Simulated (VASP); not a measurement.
# CsCl (Fm-3m) in VASP: a series of runs

CsCl is run at these levels: PBE; tasks: single point.

Everything below comes from runs of VASP 6.6.1. Logs are shortened: lines on timing, memory, paths and dates and some standing lists are left out, and cuts for length are marked.

## 1. The cell of the first run

The structure is cubic, space group Fm-3m (No. 225). Conventional cell: a = 6.784 Å, b = 6.784 Å, c = 6.784 Å, α = 90.00°, β = 90.00°, γ = 90.00°. Within 4.5 Å of Cs (site symmetry m-3m) lie 6 Cl at 3.39 Å. Within 4.5 Å of Cl (site symmetry m-3m) lie 6 Cs at 3.39 Å.

## 2. Single point, PBE

The input, INCAR:

```
  PREC = Accurate
  ENCUT = 500
  EDIFF = 1E-6
  ISMEAR = 0
  SIGMA = 0.1
  LREAL = F
  LASPH = T
  NELM = 120
  ALGO = Normal
  ISIF = 2
  LWAVE = F
  LCHARG = F
  GGA = PE
  NBANDS = 15
  GGA_COMPAT = F
```

The input, KPOINTS:

```
Automatic mesh
0
Gamma
  6 6 6
```

The input, POSCAR:

```
CsCl
1.0
    0.0000000000      3.3921849663      3.3921849663
    3.3921849663      0.0000000000      3.3921849663
    3.3921849663      3.3921849663      0.0000000000
Cs Cl
1 1
Direct
    0.0000000000      0.0000000000      0.0000000000
    0.5000000000      0.5000000000      0.5000000000
```

Potentials or basis: VASP PAW PBE potentials, release 64 (Cs_sv, Cl).

Command:

```console
$ cat potpaw_PBE.64/Cs_sv/POTCAR potpaw_PBE.64/Cl/POTCAR > POTCAR
$ mpirun -np 1 vasp_std > vasp.out
```

OUTCAR:

```text
PREC = Accurate
   ENCUT = 500
   EDIFF = 1E-6
   ISMEAR = 0
   LREAL = F
   LASPH = T
   NELM = 120
   ISIF = 2
   GGA = PE

 ion  position               nearest neighbor table
   1  0.000  0.000  0.000-
   2  0.500  0.500  0.500-

  LATTYP: Found a face centered cubic cell.
 ALAT       =     6.7843699326

  Lattice vectors:

 A1 = (   0.0000000000,   3.3921849663,   3.3921849663)
 A2 = (   3.3921849663,   0.0000000000,   3.3921849663)
 A3 = (   3.3921849663,   3.3921849663,   0.0000000000)

Analysis of symmetry for initial positions (statically):
[... 33 lines left out ...]
                                     Primitive cell

  volume of cell :      78.0672

  direct lattice vectors                    reciprocal lattice vectors
     0.000000000  3.392184966  3.392184966    -0.147397623  0.147397623  0.147397623
     3.392184966  0.000000000  3.392184966     0.147397623 -0.147397623  0.147397623
     3.392184966  3.392184966  0.000000000     0.147397623  0.147397623 -0.147397623

  length of vectors
     4.797273985  4.797273985  4.797273985     0.255300172  0.255300172  0.255300172

  position of ions in fractional coordinates (direct lattice)
     0.000000000  0.000000000  0.000000000
     0.500000000  0.500000000  0.500000000

  ion indices of the primitive-cell ions
   primitive index   ion index
                 1           1
                 2           2

----------------------------------------------------------------------------------------

 KPOINTS: Automatic mesh

Automatic generation of k-mesh.
 Grid dimensions read from file:
 generate k-points for:    6    6    6

 Generating k-lattice:

  Cartesian coordinates                     Fractional coordinates (reciprocal lattice)
    -0.024566270  0.024566270  0.024566270     0.166666667  0.000000000  0.000000000
     0.024566270 -0.024566270  0.024566270     0.000000000  0.166666667  0.000000000
     0.024566270  0.024566270 -0.024566270     0.000000000  0.000000000  0.166666667

  Length of vectors
     0.042550029  0.042550029  0.042550029

  Shift w.r.t. Gamma in fractional coordinates (k-lattice)
     0.000000000  0.000000000  0.000000000

 Subroutine IBZKPT returns following result:
 ===========================================

 Found     16 irreducible k-points:

 Following reciprocal coordinates:
            Coordinates               Weight
  0.000000  0.000000  0.000000      1.000000
  0.166667  0.000000  0.000000      8.000000
  0.333333  0.000000  0.000000      8.000000
  0.500000  0.000000  0.000000      4.000000
  0.166667  0.166667  0.000000      6.000000
  0.333333  0.166667  0.000000     24.000000
[... 8 lines left out ...]
 -0.333333  0.333333  0.166667     24.000000
 -0.333333  0.500000  0.166667     12.000000
   k-points           NKPTS =     16   k-points in BZ     NKDIM =     16   number of bands    NBANDS=     15
   number of dos      NEDOS =    301   number of ions     NIONS =      2
   total plane-waves  NPLWV =  46656
   dimension x,y,z NGX =    36 NGY =   36 NGZ =   36
   dimension x,y,z NGXF=    72 NGYF=   72 NGZF=   72
   ions per type =               1   1
   NGX,Y,Z   is equivalent  to a cutoff of  12.48, 12.48, 12.48 a.u.
   NGXF,Y,Z  is equivalent  to a cutoff of  24.95, 24.95, 24.95 a.u.
 SYSTEM =  unknown system
   PREC   = accura    normal or accurate (medium, high low for compatibility)
   ISTART =      0    job   : 0-new  1-cont  2-samecut
   ICHARG =      2    charge: 1-file 2-atom 10-const
   ISPIN  =      1    spin polarized calculation?
   LNONCOLLINEAR =      F non collinear calculations
   LSORBIT =      F    spin-orbit coupling
   LASPH  =      T    aspherical Exc in radial PAW
   ENCUT  =  500.0 eV  36.75 Ry    6.06 a.u.   8.75  8.75  8.75*2*pi/ulx,y,z
   NELM   =    120;   NELMIN=  2; NELMDL= -5     # of ELM steps
   EDIFF  = 0.1E-05   stopping-criterion for ELM
   LREAL  =      F    real-space projection
   EDIFFG = 0.1E-04   stopping-criterion for IOM
   NSW    =      0    number of steps for IOM
   IBRION =     -1    ionic relax: 0-MD 1-quasi-New 2-CG
   NFREE  =      0    steps in history (QN), initial steepest desc. (CG)
   ISIF   =      2    stress and relaxation
   ISYM   =      2    0-nonsym 1-usesym 2-fastsym
   POTIM  = 0.5000    time-step for ionic-motion
   TEBEG  =    0.0;   TEEND  =   0.0 temperature during run
   PSTRESS=    0.0 pullay stress
   NELECT =      16.0000    total number of electrons
   NUPDOWN=      -1.0000    fix difference up-down
   EMIN   =  10.00;   EMAX   =-10.00  energy-range for DOS
   EFERMI =   0.00;   METHOD = LEGACY
   ISMEAR =     0;   SIGMA  =   0.10  broadening in eV -4-tet -1-fermi 0-gaus
   EFERMI_NEDOS =   21; number of points for ismear=-14 and -15
   IALGO  =     38    algorithm
   IMIX   =      4    mixing-type and parameters
     AMIX     =   0.40;   BMIX     =  1.00
     AMIX_MAG =   1.60;   BMIX_MAG =  1.00
  volume/ion in A,a.u.               =      39.03       263.41
  Fermi-wavevector in a.u.,A,eV,Ry     =   0.965218  1.823997 12.675804  0.931645
  Thomas-Fermi vector in A             =   2.094916
   LORBIT       =      0    0 simple, 1 ext, 2 COOP (PROOUT), +10 PAW based schemes
   GGA     = PE    functional components
   LHFCALC =     F    Hartree Fock is set to
   AEXX    =    0.0000 exact exchange contribution
   IVDW    =     0    specifies the selected vdW correction
   LEPSILON=     F    determine dielectric tensor
   LRPA    =     F    only Hartree local field effects (RPA)
 non-spin polarized calculation
 Gauss-broadening in eV      SIGMA  =   0.10
  energy-cutoff  :      500.00
  volume of cell :       78.07
 maximum number of plane-waves:      2012
   NGX = 17   NGY = 17   NGZ = 17

 number of electron      16.0000000 magnetization

 Free energy of the ion-electron system (eV)
  ---------------------------------------------------
  ext. energy  EPLUGINS =         0.00000000
  ---------------------------------------------------
  free energy    TOTEN  =        -6.57209107 eV

  energy without entropy =       -6.57209107  energy(sigma->0) =       -6.57209107

 E-fermi :  -0.5773     XC(G=0):  -7.6141

 val. band max:       -1.0856706534   @ k =   0.5000   0.5000   0.0000
 cond. band min:       4.0541115799   @ k =   0.0000   0.0000   0.0000
 fundamental gap:      5.1397822332
 Fermi energy:        -0.5773187993

 k-point     1 :       0.0000    0.0000    0.0000
  band No.  band energies     occupation
      1     -19.9197      2.00000
      2     -13.1230      2.00000
      3      -6.6193      2.00000
      4      -6.6193      2.00000
      5      -6.6193      2.00000
      6      -1.1921      2.00000
      7      -1.1921      2.00000
      8      -1.1921      2.00000
      9       4.0541      0.00000
     10       5.9162      0.00000
     11       5.9162      0.00000
     12       5.9162      0.00000
     13       6.9037      0.00000
     14       6.9037      0.00000
     15       9.8879      0.00000

 k-point     2 :       0.1667    0.0000    0.0000
  band No.  band energies     occupation
      1     -19.9058      2.00000
      2     -13.1485      2.00000
      3      -6.6497      2.00000
      4      -6.6216      2.00000
      5      -6.6216      2.00000
      6      -1.4124      2.00000
      7      -1.3130      2.00000
      8      -1.3130      2.00000
      9       4.6845      0.00000
     10       5.8190      0.00000
     11       6.2522      0.00000
     12       6.2522      0.00000
     13       7.3623      0.00000
     14       7.3623      0.00000
     15      10.8834      0.00000

 k-point     3 :       0.3333    0.0000    0.0000
  band No.  band energies     occupation
      1     -19.8778      2.00000
      2     -13.1999      2.00000
      3      -6.7103      2.00000
      4      -6.6256      2.00000
      5      -6.6256      2.00000
      6      -1.7783      2.00000
      7      -1.5376      2.00000
      8      -1.5376      2.00000
      9       5.7769      0.00000
     10       6.2341      0.00000
     11       7.1509      0.00000
     12       7.1509      0.00000
     13       8.5261      0.00000
     14       8.5261      0.00000
     15      11.3492      0.00000

 k-point     4 :       0.5000    0.0000    0.0000
  band No.  band energies     occupation
      1     -19.8637      2.00000
      2     -13.2257      2.00000
      3      -6.7404      2.00000
      4      -6.6274      2.00000
      5      -6.6274      2.00000
      6      -1.9362      2.00000
      7      -1.6427      2.00000
      8      -1.6427      2.00000
      9       6.0463      0.00000
     10       7.0015      0.00000
     11       7.8723      0.00000
     12       7.8723      0.00000
     13       9.9319      0.00000
     14       9.9326      0.00000
     15      10.0474      0.00000

 k-point     5 :       0.1667    0.1667    0.0000
  band No.  band energies     occupation
      1     -19.9016      2.00000
      2     -13.1499      2.00000
      3      -6.6777      2.00000
      4      -6.6777      2.00000
      5      -6.6059      2.00000
      6      -1.6069      2.00000
      7      -1.1936      2.00000
      8      -1.1936      2.00000
      9       4.7363      0.00000
     10       5.3244      0.00000
     11       6.6258      0.00000
     12       6.6258      0.00000
     13       7.1262      0.00000
     14       7.8427      0.00000
     15      11.1515      0.00000

 k-point     6 :       0.3333    0.1667    0.0000
  band No.  band energies     occupation
      1     -19.8790      2.00000
      2     -13.1785      2.00000
      3      -6.7428      2.00000
      4      -6.7097      2.00000
      5      -6.6838      2.00000
      6      -1.7143      2.00000
      7      -1.3471      2.00000
      8      -1.3026      2.00000
      9       5.2198      0.00000
     10       5.6738      0.00000
     11       7.3617      0.00000
     12       7.4722      0.00000
     13       7.8386      0.00000
     14       8.6892      0.00000
     15      11.5227      0.00000

 k-point     7 :       0.5000    0.1667    0.0000
  band No.  band energies     occupation
      1     -19.8605      2.00000
      2     -13.2057      2.00000
      3      -6.8267      2.00000
      4      -6.7281      2.00000
      5      -6.6865      2.00000
      6      -1.7243      2.00000
      7      -1.5134      2.00000
      8      -1.5037      2.00000
      9       5.7538      0.00000
     10       6.5658      0.00000
     11       7.8921      0.00000
[... 82 lines left out ...]
      4      -6.7784      2.00000
      5      -6.7185      2.00000
      6      -1.6217      2.00000
      7      -1.4817      2.00000
      8      -1.1448      2.00000
      9       5.5898      0.00000
     10       6.5832      0.00000
     11       7.4692      0.00000
     12       8.2201      0.00000
     13       8.8739      0.00000
     14       9.2272      0.00000
     15      11.2287      0.00000

 k-point    13 :       0.5000    0.5000    0.0000
  band No.  band energies     occupation
      1     -19.8511      2.00000
      2     -13.1451      2.00000
      3      -7.1967      2.00000
      4      -6.8508      2.00000
      5      -6.8508      2.00000
      6      -1.1285      2.00000
      7      -1.1285      2.00000
      8      -1.0857      2.00000
      9       4.2645      0.00000
     10       6.5656      0.00000
     11       8.0033      0.00000
     12       8.5386      0.00000
     13       9.0857      0.00000
     14       9.5063      0.00000
     15       9.5063      0.00000

 k-point    14 :       0.5000    0.3333    0.1667
  band No.  band energies     occupation
      1     -19.8617      2.00000
      2     -13.1841      2.00000
      3      -6.8763      2.00000
      4      -6.8622      2.00000
      5      -6.6660      2.00000
      6      -1.6256      2.00000
      7      -1.4828      2.00000
      8      -1.1699      2.00000
      9       5.2430      0.00000
     10       6.2852      0.00000
     11       7.5223      0.00000
     12       8.1471      0.00000
     13       8.7095      0.00000
     14       9.5463      0.00000
     15       9.9224      0.00000

 k-point    15 :      -0.3333    0.3333    0.1667
  band No.  band energies     occupation
      1     -19.8531      2.00000
      2     -13.1867      2.00000
      3      -6.9531      2.00000
      4      -6.9363      2.00000
      5      -6.6432      2.00000
      6      -1.6976      2.00000
      7      -1.2926      2.00000
      8      -1.2594      2.00000
      9       5.9078      0.00000
     10       6.0230      0.00000
     11       7.5048      0.00000
     12       8.4931      0.00000
     13       9.0778      0.00000
     14       9.4965      0.00000
     15      10.4141      0.00000

 k-point    16 :      -0.3333    0.5000    0.1667
  band No.  band energies     occupation
      1     -19.8499      2.00000
      2     -13.1664      2.00000
      3      -7.1137      2.00000
      4      -6.9409      2.00000
      5      -6.6942      2.00000
      6      -1.5368      2.00000
      7      -1.1390      2.00000
      8      -1.1150      2.00000
      9       4.9979      0.00000
     10       6.8338      0.00000
     11       7.1009      0.00000
     12       8.6115      0.00000
     13       8.9514      0.00000
     14       9.5331      0.00000
     15      10.6677      0.00000

------------------------ aborting loop because EDIFF is reached ----------------------------------------

  FORCE on cell =-STRESS in cart. coord.  units (eV):
  Direction    XX          YY          ZZ          XY          YZ          ZX
  --------------------------------------------------------------------------------------
  -------------------------------------------------------------------------------------
  Total        1.0560668      1.0560668      1.0560668      0.0000000      0.0000000      0.0000000
  in kB       21.6737172     21.6737172     21.6737172      0.0000000      0.0000000      0.0000000
  external PRESSURE =      21.6737172 kB  Pullay stress =       0.0000000 kB

 VOLUME and BASIS-vectors are now :
 -----------------------------------------------------------------------------
  energy-cutoff  :      500.00
  volume of cell :       78.07
      direct lattice vectors                 reciprocal lattice vectors
     0.000000000  3.392184966  3.392184966    -0.147397623  0.147397623  0.147397623
     3.392184966  0.000000000  3.392184966     0.147397623 -0.147397623  0.147397623
     3.392184966  3.392184966  0.000000000     0.147397623  0.147397623 -0.147397623

 POSITION                                       TOTAL-FORCE (eV/Angst)
 -----------------------------------------------------------------------------------
      0.00000      0.00000      0.00000        -0.000000     -0.000000     -0.000000
      3.39218      3.39218      3.39218         0.000000      0.000000      0.000000
 -----------------------------------------------------------------------------------
    total drift:                                0.000000      0.000000      0.000000

  FREE ENERGIE OF THE ION-ELECTRON SYSTEM (eV)
  ---------------------------------------------------
  free  energy   TOTEN  =        -6.5720910683 eV

  energy  without entropy=       -6.5720910683  energy(sigma->0) =       -6.57209107
```

Run time: 32 s. Hardware: 1 thread of Intel Xeon 8259CL, shared host; peak memory 0.2 GiB.

What came out:

```
Free energy            : -6.5721 eV
Pressure               : 2.2 GPa
Band gap on the k mesh : 5.14 eV, indirect (least direct gap 5.25 eV)
```

Levels at points of the mesh, in eV from the valence-band top:
| k point | band 4 | band 5 | band 6 | band 7 | band 8 | band 9 | band 10 | band 11 | band 12 | band 13 |
| --- | --- | --- | --- | --- | --- | --- | --- | --- | --- | --- |
| (0.00, 0.00, 0.00) | -5.53 | -5.53 | -0.11 | -0.11 | -0.11 | 5.14 | 7.00 | 7.00 | 7.00 | 7.99 |
| (0.50, 0.00, 0.00) | -5.54 | -5.54 | -0.85 | -0.56 | -0.56 | 7.13 | 8.09 | 8.96 | 8.96 | 11.02 |
| (0.50, 0.50, 0.00) | -5.77 | -5.77 | -0.04 | -0.04 | 0.00 | 5.35 | 7.65 | 9.09 | 9.62 | 10.17 |

Caveat: spin-orbit coupling is left out, which moves the levels of the heavy elements. PBE gaps usually lie below the measured ones, often by a third to a half.

(Part 1 of 2 ends here.)
